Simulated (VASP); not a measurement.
Input of a VASP 6.6.1 run:

File INCAR:

```
SYSTEM = Cr
PREC     = Accurate       ! precision mode
ENCUT    = 520            ! plane-wave cutoff, eV
EDIFF    = 1E-6           ! SCF threshold, eV
ISMEAR   = -1             ! smearing method
SIGMA    = 0.1            ! smearing width, eV
LREAL    = .False.        ! projectors in reciprocal space
LASPH    = .True.         ! aspherical terms in the spheres
NELM     = 80             ! most SCF steps
ALGO     = Normal         ! electronic algorithm
ISIF     = 2              ! what is computed and relaxed
LWAVE    = .False.        ! write WAVECAR
LCHARG   = .False.        ! write CHGCAR
GGA      = RP             ! functional
NBANDS   = 12             ! bands
```

KPOINTS

```
regular mesh
0
Gamma
  15 15 15
  0 0 0
```

The input POSCAR:

```
Cr
1.0
   -1.4341531874      1.4341531874      1.4341531874
    1.4341531874     -1.4341531874      1.4341531874
    1.4341531874      1.4341531874     -1.4341531874
Cr
1
Direct
    0.0000000000      0.0000000000      0.0000000000
```

Potentials or basis: VASP PAW PBE potentials, release 64 (Cr_pv).

Command:

```bash
$ cat potpaw_PBE.64/Cr_pv/POTCAR > POTCAR
$ mpirun -np 1 vasp_std > vasp.out
```

**Question.** Estimate the band gap on the k mesh.

**Answer.** Zero (band 6 reaches 13.03 eV, above the bottom of band 7 at 9.91 eV).

**Question.** Predict the pressure.

**Answer.** -0.4 GPa.

Caveat: the PAW data sets were made with another functional, which shifts forces and pressure a little; the run has no spin polarisation. Spin polarisation is off, so any magnetic state and its effect on volume and gap are missing.

The RPBE single point behind this needed 8.1 s of wall time on one MPI rank of Intel Xeon 6975P-C (Granite Rapids). The host was shared, so the time is rough.
